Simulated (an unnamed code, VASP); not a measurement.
**One calculation of Si5Br, two programs**

Contents of INCAR:

```
SYSTEM = Si5Br
ALGO = Normal
DIPOL = 0.5 0.5 0.500
EDIFF = 1E-7
EDIFFG = -0.08
ENCUT = 520
GGA = PE
IBRION = 2
IDIPOL = 3
ISIF = 2
ISMEAR = 0
IVDW = 12
LASPH = .TRUE.
LCHARG = .FALSE.
LDIPOL = .TRUE.
LREAL = Auto
LUSENCCL = .FALSE.
LWAVE = .FALSE.
NELM = 100
NSW = 80
PREC = Accurate
SIGMA = 0.03
```

KPOINTS

```
k-points
0
G
  3 5 1
  0 0 0
```

POSCAR

```
Si5Br
1.0
    7.6665820934      0.0000000000      0.0000000000
    0.0000000000      3.8332910467      0.0000000000
    0.0000000000      0.0000000000     30.3824573874
Si Br
20 4
Direct
   -0.0939140795      0.0000000000      0.2992680903
    0.5939140795      1.0000000000      0.2992680903
    0.5000000000      0.5000000000      0.3438751813
    0.0000000000      0.5000000000      0.3438751813
    0.2500000000      0.5000000000      0.3884822724
    0.7500000000      0.5000000000      0.3884822724
    0.7500000000      1.0000000000      0.4330893634
    0.2500000000      0.0000000000      0.4330893634
    0.5000000000      0.0000000000      0.4776964545
    0.0000000000      0.0000000000      0.4776964545
    0.0000000000      0.5000000000      0.5223035455
    0.5000000000      0.5000000000      0.5223035455
    0.7500000000      0.5000000000      0.5669106366
    0.2500000000      0.5000000000      0.5669106366
    0.2500000000      0.0000000000      0.6115177276
    0.7500000000      0.0000000000      0.6115177276
    0.0000000000      0.0000000000      0.6561248187
    0.5000000000      0.0000000000      0.6561248187
    0.4060859205      0.5000000000      0.7007319097
    0.0939140795      0.5000000000      0.7007319097
    0.5146740749      0.5000000000      0.7696038898
   -0.0146740749      0.5000000000      0.7696038898
    0.0146740749      0.0000000000      0.2303961102
    0.4853259251      1.0000000000      0.2303961102
```

Input for the unnamed code:

```yaml
crystal:
  lattice:
    - [7.6665820934, 0.0, 0.0]
    - [0.0, 3.8332910467, 0.0]
    - [0.0, 0.0, 30.3824573874]
  atoms:
    - { symbol: Si, position: [-0.0939140795, 0.0, 0.2992680903] }
    - { symbol: Si, position: [0.5939140795, 1.0, 0.2992680903] }
    - { symbol: Si, position: [0.5, 0.5, 0.3438751813] }
    - { symbol: Si, position: [0.0, 0.5, 0.3438751813] }
    - { symbol: Si, position: [0.25, 0.5, 0.3884822724] }
    - { symbol: Si, position: [0.75, 0.5, 0.3884822724] }
    - { symbol: Si, position: [0.75, 1.0, 0.4330893634] }
    - { symbol: Si, position: [0.25, 0.0, 0.4330893634] }
    - { symbol: Si, position: [0.5, 0.0, 0.4776964545] }
    - { symbol: Si, position: [0.0, 0.0, 0.4776964545] }
    - { symbol: Si, position: [0.0, 0.5, 0.5223035455] }
    - { symbol: Si, position: [0.5, 0.5, 0.5223035455] }
    - { symbol: Si, position: [0.75, 0.5, 0.5669106366] }
    - { symbol: Si, position: [0.25, 0.5, 0.5669106366] }
    - { symbol: Si, position: [0.25, 0.0, 0.6115177276] }
    - { symbol: Si, position: [0.75, 0.0, 0.6115177276] }
    - { symbol: Si, position: [0.0, 0.0, 0.6561248187] }
    - { symbol: Si, position: [0.5, 0.0, 0.6561248187] }
    - { symbol: Si, position: [0.4060859205, 0.5, 0.7007319097] }
    - { symbol: Si, position: [0.0939140795, 0.5, 0.7007319097] }
    - { symbol: Br, position: [0.5146740749, 0.5, 0.7696038898] }
    - { symbol: Br, position: [-0.0146740749, 0.5, 0.7696038898] }
    - { symbol: Br, position: [0.0146740749, 0.0, 0.2303961102] }
    - { symbol: Br, position: [0.4853259251, 1.0, 0.2303961102] }
basis:
  ecutwfc: 420
kpoints:
  mp_grid: { grid: [3, 5, 1] }
hamiltonian:
  xc: pbe
  dispersion: d3bj
  pseudopotentials: { kind: paw, paw: { folder: soft_1 } }
scf:
  occupations: { method: gaussian, width: 0.03 }
  n_extra_bands: 14
  max_iter: 160
output:
  forces: true
  eigenvalues: true
relax:
  adjacent_minimum: "off"
  f_tol: 0.08
  max_steps: 60
efield:
  axis: 3
  dipole_correction: true
```

Alike in both runs: task relaxation of the atoms; functional PBE; dispersion D3(BJ); k mesh 3 × 5 × 1; occupations gaussian, width 0.03 eV; no spin polarisation.

```csv
,VASP,unnamed code
version,VASP 6.6.1,unnamed code
potentials or method,"VASP PAW PBE potentials, release 64 (Si, Br), cutoff 520 eV","scalar-relativistic, plane waves, PAW"
valence electrons in the cell,108,108
```

The unnamed code gave:

```
gap on the k mesh at the Fermi level, each at its own relaxed structure (eV) : 0.85
```

Q: Which values does VASP return?

A: gap on the k mesh at the Fermi level, each at its own relaxed structure (eV): 0.90.

Cost of the runs:

- unnamed code: 29 s of wall time on 4 threads of an Intel Xeon Platinum 8488C (Sapphire Rapids), started by `dft run input.yaml --threads 4 --pin off --max-ram 10240MiB --backend cpu --events-out ev --progress --plain --runs-dir out`.

Each time is that of a single run on a host shared with other jobs, which can slow it. The unnamed code's time covers its whole relaxation, of 3 steps. The unnamed code was a development build.
